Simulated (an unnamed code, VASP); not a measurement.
## Two plane-wave programs on Li4Ru

```xyz
5
Lattice="-2.7405 2.7405 1.7085 2.7405 -2.7405 1.7085 2.7405 2.7405 -1.7085" Properties=species:S:1:pos:R:3 pbc="T T T"
Li    1.0962    3.2886    0.0000
Li    0.5481    1.6443    1.7085
Li    1.6443   -0.5481    1.7085
Li    2.1924    1.0962    0.0000
Ru    0.0000    0.0000    0.0000
```

Change from the starting cell: species swapped into the LuAg4 type (I4/m, No. 87).

Alike in both runs: task relaxation of cell and atoms; functional PBE; k mesh 6 × 6 × 6; occupations gaussian, width 0.1 eV; no spin polarisation.

|  | VASP | unnamed code |
| --- | --- | --- |
| version | VASP 6.6.1 | unnamed code |
| potentials or method | VASP PAW PBE potentials, release 64 (Li_sv, Ru_pv), cutoff 600 eV | scalar-relativistic, plane waves, PAW |
| valence electrons in the cell | 26 | 28 |

|  | VASP | unnamed code | unnamed code less VASP |
| --- | --- | --- | --- |
| gap on the k mesh at the Fermi level, each at its own relaxed structure (eV) | none | none | - |
| relaxed volume (Å³/atom) | 14.18 | 14.38 | +0.204 |
| relaxed cell length with the largest relative difference (Å) | 4.711 | 4.748 | +0.0371 |

A gap of «none» marks a metal or a gap that the smearing closes. VASP's potentials hold 26 valence electrons a cell and the unnamed code's 28, so a difference there can come from the potentials and not from the codes.

The k mesh is coarse, so the values compare programs but aren't converged. Noted on VASP's run: the cutoff is short for stress, so the pressure is rough; the volume moved by over 15 %.

Cost of the runs:

|  | VASP | unnamed code |
| --- | --- | --- |
| wall time | not given | 6.8 s |
| run on | 1 core | 1 thread |
| processor | Intel Xeon Platinum 8488C (Sapphire Rapids) | AMD EPYC 9R45 (Zen 5) |
| launch command | `mpirun -np 1 vasp_std > vasp.out` | `dft run input.yaml --threads 1 --pin off --max-ram 2560MiB --backend cpu --events-out ev --progress --plain --runs-dir out` |

Each time is that of a single run on a shared host, so it is rough. The unnamed code's time covers its whole relaxation, of 8 steps. The unnamed code was a development build.
